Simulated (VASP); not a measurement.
Here is a VASP 6.6.1 calculation.

Contents of INCAR:

```
ALGO     = Normal         # electronic algorithm
EDIFF    = 1E-6           # SCF threshold, eV
EDIFFG   = -0.03          # ionic threshold
ENCUT    = 520            # plane-wave cutoff, eV
GGA      = PE             # functional
IBRION   = 2              # ionic algorithm
ISIF     = 2              # what is computed and relaxed
ISMEAR   = 0              # smearing method
LASPH    = T              # aspherical terms in the spheres
LCHARG   = F              # write CHGCAR
LREAL    = Auto         
LWAVE    = F              # write WAVECAR
NELECT   = 250.0        
NELM     = 60             # most SCF steps
NSW      = 80             # ionic steps
PREC     = Accurate       # precision mode
SIGMA    = 0.02           # smearing width, eV
```

The input KPOINTS:

```
k-points
0
Gamma
  1 1 1
```

Contents of POSCAR:

```
Mg32O30F
1.0
    8.6060000000      0.0000000000      0.0000000000
    0.0000000000      8.6060000000      0.0000000000
    0.0000000000      0.0000000000      8.6060000000
Mg O F
32 30 1
Direct
    0.4916805000     -0.0037057000      0.0008451000
    0.7446047000      0.2452852000     -0.0020822000
    0.7518675000     -0.0038615000      0.2579196000
    0.0013281000      0.0054020000      0.0024497000
    0.2502973000      0.2485801000      0.0042576000
    0.4933739000      0.4987266000      0.0028014000
    0.7523899000      0.7467713000      0.0034976000
    0.2486026000     -0.0043564000      0.2521095000
    0.5007393000      0.2513956000      0.2494835000
    0.7499461000      0.5034145000      0.2489176000
    0.5034063000     -0.0026894000      0.5034469000
    0.7479957000      0.2483549000      0.4967123000
    0.7499407000     -0.0056169000      0.7492830000
    0.0020054000      0.4955805000      0.0047096000
    0.2568042000      0.7555124000     -0.0054257000
   -0.0025048000      0.2502167000      0.2437032000
    0.2486413000      0.4950200000      0.2419584000
    0.5008172000      0.7518399000      0.2505554000
    0.0014101000      0.0026052000      0.5023814000
    0.2492603000      0.2460932000      0.4966755000
    0.5051840000      0.5019153000      0.4996099000
    0.7476221000      0.7528698000      0.5037005000
    0.2518259000      0.0014777000      0.7509471000
    0.4994670000      0.2498182000      0.7513105000
    0.7505431000      0.5054629000      0.7505106000
    0.0000347000      0.7492970000      0.2472719000
    0.0022022000      0.4946955000      0.4976100000
    0.2466143000      0.7506588000      0.5008073000
   -0.0021260000      0.2528683000      0.7560302000
    0.2534578000      0.4973115000      0.7421170000
    0.5045159000      0.7480190000      0.7533067000
   -0.0083749000      0.7526669000      0.7484064000
    0.7457897000      0.2508330000      0.2527295000
   -0.0009427000      0.4966091000      0.2491851000
    0.0018460000      0.2494536000      0.4911115000
    0.2547355000      0.2467286000      0.2521089000
    0.4953998000      0.5060195000      0.2474864000
    0.7475671000      0.7534817000      0.2498937000
    0.0012544000      0.0023839000      0.2467105000
    0.5051110000      0.2577420000      0.5048287000
    0.7465105000      0.5000677000      0.4967049000
   -0.0036274000      0.7536211000      0.5046684000
    0.7555609000      0.2514931000      0.7519590000
   -0.0003336000      0.5000320000      0.7467755000
    0.0021154000      0.2472632000      0.0008956000
    0.2464416000      0.7559273000      0.2464323000
    0.2493614000      0.5031948000      0.5008340000
    0.5029267000      0.7516798000      0.4984688000
    0.7544536000     -0.0034014000      0.5047598000
    0.2495848000      0.2407796000      0.7562436000
    0.4952834000      0.4967180000      0.7499120000
    0.7503117000      0.7552343000      0.7535282000
   -0.0003302000      0.0045632000      0.7479539000
    0.5046894000      0.2553566000      0.0033887000
    0.7459499000      0.4977426000     -0.0045605000
   -0.0003946000      0.7509767000     -0.0035390000
    0.2545974000      0.7474116000      0.7493755000
    0.4969518000     -0.0012782000      0.7421541000
    0.2512305000      0.4976165000      0.0044722000
    0.5022905000      0.7464281000     -0.0000061000
    0.7504285000     -0.0018629000     -0.0043928000
    0.2542926000      0.0015486000     -0.0035564000
    0.5031995000      0.0003948000      0.2446495000
```

Potentials or basis: VASP PAW PBE potentials, release 64 (Mg, O, F).

Run with:

```console
$ cat potpaw_PBE.64/Mg/POTCAR potpaw_PBE.64/O/POTCAR potpaw_PBE.64/F/POTCAR > POTCAR
$ mpirun -np 1 vasp_gam > vasp.out
```

**Question.** Predict the energy gained by relaxing.

**Answer.** 25.4 meV/atom.

The path:
| step | energy change (eV) | largest force (eV/Å) | pressure (GPa) |
| --- | --- | --- | --- |
| 1 | 0.0000 | 2.1397 | -5.66 |
| 2 | -1.3179 | 0.5698 | -5.79 |
| 3 | -1.3554 | 0.5452 | -5.73 |
| 4 | -1.5330 | 0.2401 | -5.80 |
| 5 | -1.5693 | 0.2094 | -5.79 |
| 6 | -1.5920 | 0.1026 | -5.80 |
| 7 | -1.5930 | 0.1153 | -5.80 |
| 8 | -1.5992 | 0.0561 | -5.80 |
| 9 | -1.6003 | 0.0472 | -5.79 |
| 10 | -1.6016 | 0.0210 | -5.79 |

Caveat: the k points lie up to 0.73 Å⁻¹ apart; the cell carries a net charge on a neutralising background, which shifts energy and pressure; the cell is charged against a uniform background, so pressure and absolute levels hang on convention.

Cost: the PBE relaxation behind this (63 atoms in its input) took 30 min on one MPI rank of Intel Xeon 8481C. The host was shared, so the time is rough.
